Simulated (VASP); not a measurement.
# Hf8H (I-4m2) in VASP: relaxation of cell and atoms with PBE

Aim: the relaxation of cell and atoms of Hf8H with PBE.

Everything below comes from runs of VASP 6.6.1. Logs are shortened: lines on timing, memory, paths and dates and some standing lists are left out, and cuts for length are marked.

**1. The cell of the first run**

It takes space group I-4m2 (No. 119, tetragonal). Conventional cell: a = 6.344 Å, b = 6.344 Å, c = 9.681 Å, α = 90.00°, β = 90.00°, γ = 90.00°. Within 2.7 Å of Hf (site symmetry m) lie 1 H at 2.05 Å. Within 4.2 Å of Hf (site symmetry m) lie 12 Hf at 3.17 to 3.43 Å and 3 H at 3.78 to 3.88 Å. Within 2.7 Å of H (site symmetry -4m2) lie 4 Hf at 2.05 Å.

**2. Relaxation of cell and atoms, PBE**

The input, INCAR:

```
PREC = Accurate ; ENCUT = 600
EDIFF = 1E-6 ; ISMEAR = 0
SIGMA = 0.1 ; LREAL = False
LASPH = True ; NELM = 100
ALGO = Fast ; ISIF = 3
LWAVE = False ; LCHARG = False
GGA = PE ; IBRION = 2
NSW = 90 ; EDIFFG = -0.0325
```

The input, KPOINTS:

```
regular mesh
0
Gamma
  4 4 4
```

The input, POSCAR:

```
Hf8H
1.0
    0.0000000000      4.4860636557      4.4860636557
    4.8406492821      0.0000000000      4.4860636557
    4.8406492821      4.4860636557      0.0000000000
Hf H
8 1
Direct
   -0.0000000001      0.0000000001      0.0000000001
   -0.0183129166      0.0183129166      0.5183129166
   -0.0183129166      0.5183129166      0.0183129166
   -0.0000000001      0.5000000001      0.5000000001
    0.4999999999      0.0000000001      0.0000000001
    0.4816870834      0.0183129166      0.5183129166
    0.4816870834      0.5183129166      0.0183129166
    0.4999999999      0.5000000001      0.5000000001
    0.1158435416      0.1341564584      0.1341564584
```

Potentials or basis: VASP PAW PBE potentials, release 64 (Hf_pv, H).

Run with:

```bash
$ cat potpaw_PBE.64/Hf_pv/POTCAR potpaw_PBE.64/H/POTCAR > POTCAR
$ mpirun -np 1 vasp_std > vasp.out
```

OUTCAR:

```text
PREC = Accurate
   ENCUT = 600
   EDIFF = 1E-6
   ISMEAR = 0
   LREAL = False
   LASPH = True
   NELM = 100
   ISIF = 3
   GGA = PE
   IBRION = 2
   NSW = 90
   EDIFFG = -0.0325

 ion  position               nearest neighbor table
   1  1.000  0.000  0.000-   9 2.05   5 3.17   4 3.17   4 3.17   5 3.17   3 3.17   2 3.17   6 3.17
                             7 3.17   2 3.43   7 3.43   6 3.43   3 3.43
   2  0.982  0.018  0.518-   9 2.05   6 3.17   3 3.17   3 3.17   6 3.17   4 3.17   5 3.17   1 3.17
                             8 3.17   5 3.43   8 3.43   4 3.43   1 3.43
   3  0.982  0.518  0.018-   9 2.05   7 3.17   2 3.17   2 3.17   7 3.17   4 3.17   5 3.17   1 3.17
                             8 3.17   4 3.43   1 3.43   5 3.43   8 3.43
   4  1.000  0.500  0.500-   8 3.17   1 3.17   1 3.17   8 3.17   2 3.17   3 3.17   6 3.17   7 3.17
                             2 3.43   6 3.43   7 3.43   3 3.43
   5  0.500  0.000  0.000-   9 2.05   1 3.17   8 3.17   8 3.17   1 3.17   2 3.17   3 3.17   6 3.17
                             7 3.17   6 3.43   3 3.43   2 3.43   7 3.43
   6  0.482  0.018  0.518-   2 3.17   7 3.17   7 3.17   2 3.17   8 3.17   1 3.17   4 3.17   5 3.17
                             4 3.43   1 3.43   8 3.43   5 3.43
   7  0.482  0.518  0.018-   3 3.17   6 3.17   6 3.17   3 3.17   8 3.17   1 3.17   4 3.17   5 3.17
                             8 3.43   5 3.43   4 3.43   1 3.43
   8  0.500  0.500  0.500-   4 3.17   5 3.17   5 3.17   4 3.17   7 3.17   3 3.17   2 3.17   6 3.17
                             6 3.43   2 3.43   3 3.43   7 3.43
   9  0.116  0.134  0.134-   2 2.05   3 2.05   1 2.05   5 2.05

  LATTYP: Found a body centered tetragonal cell.
 ALAT       =     6.3442520636
 C/A-ratio  =     1.5259952579

  Lattice vectors:

 A1 = (   4.8406492821,   0.0000000000,   4.4860636557)
 A2 = (   4.8406492821,   0.0000000000,  -4.4860636557)
 A3 = (  -4.8406492821,   4.4860636557,   0.0000000000)

Analysis of symmetry for initial positions (statically):
=====================================================================
 Subroutine PRICEL returns:
 Original cell was already a primitive cell.

 Routine SETGRP: Setting up the symmetry group for a
 body centered tetragonal supercell.

 Subroutine GETGRP returns: Found  8 space group operations
 (whereof  2 operations were pure point group operations)
 out of a pool of 16 trial point group operations.

The static configuration has the point symmetry C_1h.
 The point group associated with its full space group is D_2d.

Analysis of symmetry for dynamics (positions and initial velocities):
=====================================================================
 Subroutine PRICEL returns:
 Original cell was already a primitive cell.

 Routine SETGRP: Setting up the symmetry group for a
 body centered tetragonal supercell.

 Subroutine GETGRP returns: Found  8 space group operations
 (whereof  2 operations were pure point group operations)
 out of a pool of 16 trial point group operations.

The dynamic configuration has the point symmetry C_1h.
 The point group associated with its full space group is D_2d.

 Subroutine INISYM returns: Found  8 space group operations
 (whereof  2 operations are pure point group operations),
 and found     1 'primitive' translations

----------------------------------------------------------------------------------------

                                     Primitive cell

  volume of cell :     194.8339

  direct lattice vectors                    reciprocal lattice vectors
     0.000000000  4.486063656  4.486063656    -0.103291929  0.111456287  0.111456287
     4.840649282  0.000000000  4.486063656     0.103291929 -0.111456287  0.111456287
     4.840649282  4.486063656  0.000000000     0.103291929  0.111456287 -0.111456287

  length of vectors
     6.344252064  6.599746404  6.599746404     0.188452197  0.188452197  0.188452197

  position of ions in fractional coordinates (direct lattice)
     1.000000000  0.000000000  0.000000000
     0.981687083  0.018312917  0.518312917
     0.981687083  0.518312917  0.018312917
     1.000000000  0.500000000  0.500000000
     0.500000000  0.000000000  0.000000000
     0.481687083  0.018312917  0.518312917
     0.481687083  0.518312917  0.018312917
     0.500000000  0.500000000  0.500000000
     0.115843542  0.134156458  0.134156458

  ion indices of the primitive-cell ions
   primitive index   ion index
                 1           1
                 2           2
                 3           3
                 4           4
                 5           5
                 6           6
                 7           7
                 8           8
                 9           9

----------------------------------------------------------------------------------------

 KPOINTS: regular mesh

Automatic generation of k-mesh.
 Grid dimensions read from file:
 generate k-points for:    4    4    4

 Generating k-lattice:

  Cartesian coordinates                     Fractional coordinates (reciprocal lattice)
    -0.025822982  0.027864072  0.027864072     0.250000000  0.000000000  0.000000000
     0.025822982 -0.027864072  0.027864072     0.000000000  0.250000000 -0.000000000
     0.025822982  0.027864072 -0.027864072     0.000000000 -0.000000000  0.250000000

  Length of vectors
     0.047113049  0.047113049  0.047113049

  Shift w.r.t. Gamma in fractional coordinates (k-lattice)
     0.000000000  0.000000000  0.000000000

 Subroutine IBZKPT returns following result:
 ===========================================

 Found     13 irreducible k-points:

 Following reciprocal coordinates:
            Coordinates               Weight
  0.000000  0.000000  0.000000      1.000000
  0.250000  0.000000  0.000000      8.000000
  0.500000  0.000000  0.000000      4.000000
  0.250000  0.250000  0.000000      4.000000
  0.500000  0.250000  0.000000     16.000000
 -0.250000  0.250000  0.000000      8.000000
  0.500000  0.500000  0.000000      2.000000
  0.000000  0.250000  0.250000      2.000000
  0.500000  0.250000  0.250000      4.000000
 -0.250000  0.250000  0.250000      8.000000
 -0.250000  0.500000  0.250000      4.000000
  0.500000 -0.250000  0.250000      2.000000
  0.000000  0.500000  0.500000      1.000000
   k-points           NKPTS =     13   k-points in BZ     NKDIM =     13   number of bands    NBANDS=     48
   number of dos      NEDOS =    301   number of ions     NIONS =      9
   total plane-waves  NPLWV = 157464
   dimension x,y,z NGX =    54 NGY =   54 NGZ =   54
   dimension x,y,z NGXF=   108 NGYF=  108 NGZF=  108
   ions per type =               8   1
   NGX,Y,Z   is equivalent  to a cutoff of  14.15, 13.60, 13.60 a.u.
   NGXF,Y,Z  is equivalent  to a cutoff of  28.30, 27.20, 27.20 a.u.
 SYSTEM =  unknown system
   PREC   = accura    normal or accurate (medium, high low for compatibility)
   ISTART =      0    job   : 0-new  1-cont  2-samecut
   ICHARG =      2    charge: 1-file 2-atom 10-const
   ISPIN  =      1    spin polarized calculation?
   LNONCOLLINEAR =      F non collinear calculations
   LSORBIT =      F    spin-orbit coupling
   LASPH  =      T    aspherical Exc in radial PAW
   ENCUT  =  600.0 eV  44.10 Ry    6.64 a.u.  12.67 13.18 13.18*2*pi/ulx,y,z
   NELM   =    100;   NELMIN=  2; NELMDL= -5     # of ELM steps
   EDIFF  = 0.1E-05   stopping-criterion for ELM
   LREAL  =      F    real-space projection
   EDIFFG = -.3E-01   stopping-criterion for IOM
   NSW    =     90    number of steps for IOM
   IBRION =      2    ionic relax: 0-MD 1-quasi-New 2-CG
   NFREE  =      1    steps in history (QN), initial steepest desc. (CG)
   ISIF   =      3    stress and relaxation
   ISYM   =      2    0-nonsym 1-usesym 2-fastsym
   POTIM  = 0.5000    time-step for ionic-motion
   TEBEG  =    0.0;   TEEND  =   0.0 temperature during run
   PSTRESS=    0.0 pullay stress
   NELECT =      81.0000    total number of electrons
   NUPDOWN=      -1.0000    fix difference up-down
   EMIN   =  10.00;   EMAX   =-10.00  energy-range for DOS
   EFERMI =   0.00;   METHOD = LEGACY
   ISMEAR =     0;   SIGMA  =   0.10  broadening in eV -4-tet -1-fermi 0-gaus
   EFERMI_NEDOS =   21; number of points for ismear=-14 and -15
   IALGO  =     68    algorithm
   IMIX   =      4    mixing-type and parameters
     AMIX     =   0.40;   BMIX     =  1.00
     AMIX_MAG =   1.60;   BMIX_MAG =  1.00
  volume/ion in A,a.u.               =      21.65       146.09
  Fermi-wavevector in a.u.,A,eV,Ry     =   1.221842  2.308946 20.312105  1.492898
  Thomas-Fermi vector in A             =   2.357010
   LORBIT       =      0    0 simple, 1 ext, 2 COOP (PROOUT), +10 PAW based schemes
   GGA     = PE    functional components
   LHFCALC =     F    Hartree Fock is set to
   AEXX    =    0.0000 exact exchange contribution
   IVDW    =     0    specifies the selected vdW correction
   LEPSILON=     F    determine dielectric tensor
   LRPA    =     F    only Hartree local field effects (RPA)
 conjugate gradient relaxation of ions
 non-spin polarized calculation
 RMM-DIIS sequential band-by-band and
 Gauss-broadening in eV      SIGMA  =   0.10
  energy-cutoff  :      600.00
  volume of cell :      194.83
 maximum number of plane-waves:      6548
 NGX is ok and might be reduce to    54

--------------------------------------- Ionic step        1  -------------------------------------------

 number of electron      80.9999996 magnetization

 Free energy of the ion-electron system (eV)
  ---------------------------------------------------
  ext. energy  EPLUGINS =         0.00000000
  ---------------------------------------------------
  free energy    TOTEN  =       -82.51328976 eV

  energy without entropy =      -82.45764713  energy(sigma->0) =      -82.48546844

------------------------ aborting loop because EDIFF is reached ----------------------------------------

  FORCE on cell =-STRESS in cart. coord.  units (eV):
  Direction    XX          YY          ZZ          XY          YZ          ZX
  --------------------------------------------------------------------------------------
  -------------------------------------------------------------------------------------
  Total       -7.1861360     -5.0982663     -5.0982663     -0.0000000      0.0000000      0.0000000
  in kB      -59.0937482    -41.9245705    -41.9245705     -0.0000000      0.0000000      0.0000000
  external PRESSURE =     -47.6476298 kB  Pullay stress =       0.0000000 kB
[... 110 lines left out ...]
  FREE ENERGIE OF THE ION-ELECTRON SYSTEM (eV)
  ---------------------------------------------------
  free  energy   TOTEN  =       -82.6655265080 eV

  energy  without entropy=      -82.6067352609  energy(sigma->0) =      -82.63613088

[... ionic steps 4 to 12 ...]

--------------------------------------- Ionic step       13  -------------------------------------------

 number of electron      81.0000000 magnetization

------------------------ aborting loop because EDIFF is reached ----------------------------------------

  FORCE on cell =-STRESS in cart. coord.  units (eV):
  Direction    XX          YY          ZZ          XY          YZ          ZX
  --------------------------------------------------------------------------------------
  -------------------------------------------------------------------------------------
  Total       -0.0090895     -0.1287757     -0.1287757      0.0000000      0.0000000      0.0000000
  in kB       -0.0789546     -1.1185854     -1.1185854      0.0000000      0.0000000      0.0000000
  external PRESSURE =      -0.7720418 kB  Pullay stress =       0.0000000 kB
[... 71 lines left out ...]
  energy  without entropy=      -82.7669079850  energy(sigma->0) =      -82.79986104

--------------------------------------- Ionic step       15  -------------------------------------------

 number of electron      80.9999998 magnetization

 Free energy of the ion-electron system (eV)
  ---------------------------------------------------
  ext. energy  EPLUGINS =         0.00000000
  ---------------------------------------------------
  free energy    TOTEN  =       -82.83340684 eV

  energy without entropy =      -82.76745543  energy(sigma->0) =      -82.80043114

 E-fermi :   4.6000     XC(G=0): -11.2131

 val. band max:        4.5959057783   @ k =   0.5000   0.5000   0.0000
 cond. band min:       4.6020165781   @ k =   0.0000   0.5000   0.5000
 fundamental gap:      0.0061107998
 Fermi energy:         4.5999646538

 k-point     1 :       0.0000    0.0000    0.0000
  band No.  band energies     occupation
      1     -26.2828      2.00000
      2     -26.2541      2.00000
      3     -26.2535      2.00000
      4     -26.2535      2.00000
      5     -26.2118      2.00000
      6     -26.2066      2.00000
[... 688 lines left out ...]
  FREE ENERGIE OF THE ION-ELECTRON SYSTEM (eV)
  ---------------------------------------------------
  free  energy   TOTEN  =       -82.8334068392 eV

  energy  without entropy=      -82.7674554309  energy(sigma->0) =      -82.80043114

 reached required accuracy - stopping structural energy minimisation
```

Run time: 33 min. Hardware: 1 thread of AMD EPYC 9R45 (Zen 5), shared host; peak memory 0.44 GiB.

What came out:

```
Free energy                           : -82.8334 eV
Relaxed volume                        : 20.47 Å³/atom
Relaxed cell                          : a = 6.396 Å, b = 6.382 Å, c = 6.382 Å, α = 60.14°, β = 59.93°, γ = 59.93°
Space group after relaxing (to 0.1 Å) : F-43m (No. 216)
Energy gained by relaxing             : 35.6 meV/atom
Ionic steps                           : 15
Pressure after relaxing               : 0.1 GPa
Largest force after relaxing          : 0.013 eV/Å
Band gap on the k mesh                : zero (an odd number of electrons rules out a gap without spin polarisation)
```

Forces in eV/Å, atoms in the order of the input:
```
Hf  -0.006 -0.001 -0.001
Hf   0.006  0.001 -0.001
Hf   0.006 -0.001  0.001
Hf   0.009  0.007  0.007
Hf  -0.006  0.001  0.001
Hf  -0.009 -0.007  0.007
Hf  -0.009  0.007 -0.007
Hf   0.009 -0.007 -0.007
H    0.000  0.000  0.000
```

Stress tensor (GPa, compression positive):
```
0.19 0.00 0.00
0.00 0.07 0.00
0.00 0.00 0.07
```

Step by step:
| step | energy change (eV) | largest force (eV/Å) | pressure (GPa) | volume (Å³) |
| --- | --- | --- | --- | --- |
| 1 | 0.0000 | 0.1937 | -4.76 | 194.83 |
| 2 | -0.0257 | 0.3925 | 5.32 | 177.23 |
| 3 | -0.1522 | 0.2442 | 0.15 | 185.41 |
| 4 | -0.1795 | 0.2304 | 0.17 | 185.17 |
| 5 | -0.2565 | 0.2433 | 0.26 | 184.42 |
| 6 | -0.2678 | 0.5991 | 1.21 | 182.70 |
| 7 | -0.2936 | 0.3467 | 0.56 | 183.60 |
| 8 | -0.3133 | 0.1418 | -0.29 | 184.88 |
| 9 | -0.3143 | 0.0997 | -0.50 | 185.23 |
| 10 | -0.3175 | 0.0689 | 0.15 | 184.07 |
| 11 | -0.3175 | 0.0679 | 0.13 | 184.15 |
| 12 | -0.3186 | 0.0575 | 0.02 | 184.27 |
| 13 | -0.3194 | 0.0562 | -0.08 | 184.45 |
| 14 | -0.3195 | 0.0608 | -0.11 | 184.53 |
| 15 | -0.3201 | 0.0132 | 0.11 | 184.21 |

Final structure:
```xyz
9
Lattice="0.0000 4.5226 4.5226 4.5030 0.0000 4.5226 4.5030 4.5226 0.0000" Properties=species:S:1:pos:R:3 pbc="T T T"
Hf    0.0486    4.4828    4.4828
Hf    2.3678    6.8237    4.4828
Hf    2.3678    4.4828    6.8237
Hf    4.5934    6.7676    6.7676
Hf    0.0486    2.3011    2.3011
Hf    2.3260    4.5389    2.2450
Hf    2.3260    2.2450    4.5389
Hf    4.5934    4.5389    4.5389
H     1.2082    1.1307    1.1307
```

Levels at points of the mesh, in eV from the Fermi level:
| k point | band 38 | band 39 | band 40 | band 41 | band 42 | band 43 |
| --- | --- | --- | --- | --- | --- | --- |
| (0.00, 0.00, 0.00) | 0.41 | 0.41 | 1.09 | 1.09 | 1.12 | 1.13 |
| (0.50, 0.00, 0.00) | -1.10 | -0.45 | 0.02 | 0.22 | 0.23 | 0.26 |
| (0.50, 0.50, 0.00) | -0.39 | -0.39 | -0.39 | -0.38 | -0.33 | -0.07 |
| (0.00, 0.50, 0.50) | -0.40 | -0.39 | -0.37 | -0.37 | -0.32 | -0.07 |

Caveat: spin-orbit coupling is left out, which moves the levels of the heavy elements.
